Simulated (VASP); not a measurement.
Zn2Ga2O3:

```
Zn Ga O
1.0
     3.22000    0.00000    0.00000
    -1.61000    2.78860    0.00000
     0.00000    0.00000   11.00000
Zn Ga O
2 2 3
Cartesian
  0.0000 1.8591 1.1000
  1.6100 0.9295 9.9000
  0.0000 0.0000 7.6450
  0.0000 0.0000 3.3550
  1.6100 0.9295 2.0350
  0.0000 1.8591 8.9650
  0.0000 0.0000 0.0000
```

- Program: VASP 6.6.1
- Task: relaxation of cell and atoms
- Functional: PBE
- Potentials or basis: VASP PAW PBE potentials, release 64 (Zn, Ga_d, O)
- Cutoff: 600 eV
- k mesh: 4 × 4 × 1
- Occupations: gaussian, width 0.15 eV
- Spin: no spin polarisation

At the start: pressure 8.0 GPa; volume 14.11 Å³/atom.

Task: How do energy, volume and symmetry change on relaxing?

Result: Over 11 steps the energy falls by 158.9 meV/atom and the volume is 14.69 Å³/atom (+4.1 %); space group P-3m1 (No. 164, to 0.1 Å) before and after.

The path:
```tsv
step	energy change (eV)	largest force (eV/Å)	pressure (GPa)	volume (Å³)
1	0.0000	1.4030	8.02	98.77
2	-0.6571	0.5495	-3.62	109.08
3	-0.6592	0.5243	-4.20	109.83
4	-0.9690	0.5554	-2.73	106.64
5	-1.0462	0.8913	-1.48	104.40
6	-1.0475	0.9379	-1.31	104.10
7	-1.1069	0.1006	1.09	101.63
8	-1.1075	0.1157	0.84	101.84
9	-1.1117	0.0801	-0.21	102.95
10	-1.1118	0.0809	-0.04	102.81
11	-1.1123	0.0111	-0.10	102.84
```

Final structure:
```
Zn Ga O
1.0
     3.05901    0.00000    0.00000
    -1.52951    2.64918    0.00000
     0.00000    0.00000   12.68964
Zn Ga O
2 2 3
Direct
  0.33333 0.66667 0.09863
  0.66667 0.33333 0.90137
  0.00000 0.00000 0.68790
  0.00000 0.00000 0.31210
  0.66667 0.33333 0.19590
  0.33333 0.66667 0.80410
  0.00000 0.00000 0.00000
```

Caveat: the k points lie up to 0.59 Å⁻¹ apart in the final cell; a cell axis changed by over 15 % at a fixed basis, so the end point is rough.

Timing: the PBE cell relaxation behind this (7 atoms in its input) needed 2.3 min of wall time on one MPI rank of Intel Xeon 6975P-C (Granite Rapids). Command: `mpirun -np 1 vasp_std > vasp.out`. The host was shared, so the time is rough.
